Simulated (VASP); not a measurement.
RuPt7Se16:

```
Ru Pt Se
1.0
     7.44800    0.00000    0.00000
    -3.72400    6.45016    0.00000
     0.00000    0.00000   10.12400
Ru Pt Se
1 7 16
Cartesian
  0.0000 0.0000 0.0000
  0.0000 0.0000 5.0620
  -1.8620 3.2251 0.0000
  -1.8620 3.2251 5.0620
  3.7240 0.0000 0.0000
  3.7240 0.0000 5.0620
  1.8620 3.2251 0.0000
  1.8620 3.2251 5.0620
  0.0000 2.1501 1.2655
  0.0000 2.1501 6.3275
  -1.8620 5.3751 1.2655
  -1.8620 5.3751 6.3275
  3.7240 2.1501 1.2655
  3.7240 2.1501 6.3275
  1.8620 5.3751 1.2655
  1.8620 5.3751 6.3275
  1.8620 1.0750 3.7965
  1.8620 1.0750 8.8585
  0.0000 4.3001 3.7965
  0.0000 4.3001 8.8585
  5.5860 1.0750 3.7965
  5.5860 1.0750 8.8585
  3.7240 4.3001 3.7965
  3.7240 4.3001 8.8585
```

- Program: VASP 6.6.1
- Task: relaxation of the atoms
- Functional: PBEsol
- Potentials or basis: VASP PAW PBE potentials, release 64 (Ru_pv, Pt, Se)
- Cutoff: 520 eV
- k mesh: 3 × 3 × 2
- Occupations: gaussian, width 0.05 eV
- Spin: collinear spin, ferromagnetic start
- Starting moments: [4.0, 0.0, 0.0, 0.0, 0.0, 0.0, 0.0, 0.0, 0.0, 0.0, 0.0, 0.0, 0.0, 0.0, 0.0, 0.0, 0.0, 0.0, 0.0, 0.0, 0.0, 0.0, 0.0, 0.0] μB
- Hubbard terms: Ru d U = 2.0 eV

At the start: pressure 0.9 GPa; volume 20.27 Å³/atom.

Task: How do energy, volume and symmetry change on relaxing?

Result: Over 6 steps the energy falls by 5.2 meV/atom at a fixed cell; space group P-3m1 (No. 164, to 0.1 Å) before and after; moment 0.00 μB per cell.

Step by step:
| step | energy change (eV) | largest force (eV/Å) | pressure (GPa) |
| --- | --- | --- | --- |
| 1 | 0.0000 | 0.4876 | 0.91 |
| 2 | -0.1002 | 0.2167 | -0.18 |
| 3 | -0.1227 | 0.1075 | -0.99 |
| 4 | -0.1227 | 0.1010 | -0.95 |
| 5 | -0.1239 | 0.0576 | -0.91 |
| 6 | -0.1244 | 0.0105 | -0.86 |

Final structure:
```
Ru Pt Se
1.0
     7.44800    0.00000    0.00000
    -3.72400    6.45016    0.00000
     0.00000    0.00000   10.12400
Ru Pt Se
1 7 16
Direct
  0.00000 0.00000 0.00000
  0.00000 0.00000 0.50000
  0.00000 0.50000 0.00000
  0.00000 0.50000 0.50000
  0.50000 0.00000 0.00000
  0.50000 0.00000 0.50000
  0.50000 0.50000 0.00000
  0.50000 0.50000 0.50000
  0.16370 0.32739 0.12732
  0.16652 0.33305 0.62835
  0.16370 0.83630 0.12732
  0.16653 0.83347 0.62835
  0.66667 0.33333 0.12535
  0.66667 0.33333 0.62868
  0.67261 0.83630 0.12732
  0.66695 0.83347 0.62835
  0.33305 0.16652 0.37165
  0.32739 0.16370 0.87268
  0.33333 0.66667 0.37132
  0.33333 0.66667 0.87465
  0.83347 0.16652 0.37165
  0.83630 0.16370 0.87268
  0.83348 0.66695 0.37165
  0.83630 0.67261 0.87268
```

Caveat: the PAW data sets were made with another functional, which shifts forces and pressure a little.

Time and hardware: the PBEsol+U relaxation behind this (24 atoms in its input) took 11 min of wall time on one NVIDIA H100 GPU, with one MPI rank of Intel Xeon 8481C. Command: `mpirun -np 1 vasp_std > vasp.out`. The host was shared with other jobs, which can slow a run.
